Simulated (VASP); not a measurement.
Write the native input for VASP 6.6.1 that does the following.

* Task: electric field gradients
* Functional: PBE
* Potentials or basis: VASP PAW PBE potentials, release 64 (Y_sv, N)
* Cutoff: 520 eV
* k mesh: 9 × 9 × 9
* Occupations: fermi-dirac, width 0.03 eV
* Spin: no spin polarisation
* Dipole correction: no
* Further INCAR settings: ALGO = Normal; EDIFF = 1e-08; NBANDS = 15

The structure of YN lies in POSCAR:

```
YN
1.0
    0.0000000000      2.4303444207      2.4303444207
    2.4303444207      0.0000000000      2.4303444207
    2.4303444207      2.4303444207      0.0000000000
Y N
1 1
Direct
    0.0000000000      0.0000000000      0.0000000000
    0.5000000000      0.5000000000      0.5000000000
```

The input as run:

INCAR

```
PREC = Accurate ; ENCUT = 520
EDIFF = 1E-8 ; ISMEAR = -1
SIGMA = 0.03 ; LREAL = F
LASPH = T ; NELM = 120
ALGO = Normal ; ISIF = 2
LWAVE = F ; LCHARG = F
GGA = PE ; LEFG = T
NBANDS = 15 ; GGA_COMPAT = F
```

KPOINTS

```
Automatic mesh
0
Gamma
  9 9 9
```

Potentials or basis: VASP PAW PBE potentials, release 64 (Y_sv, N).

Launch:

```console
$ cat potpaw_PBE.64/Y_sv/POTCAR potpaw_PBE.64/N/POTCAR > POTCAR
$ mpirun -np 1 vasp_std > vasp.out
```

It gave:

| Property | Result |
| --- | --- |
| Pressure | 4.5 GPa |
| Band gap on the k mesh | 0.22 eV (least direct gap 0.61 eV) |
| Largest electric field gradient by atom | under 0.05 V/Å² on every atom |

Caveat: the cell stands under pressure; semilocal functionals underestimate gaps, and a narrow one can read as zero; an odd mesh through Γ misses points on the zone boundary, where band edges can lie.

It took 20 s on 1 thread of AMD EPYC 7R13 Processor (Zen 3), on a shared host, peak memory 0.15 GiB.
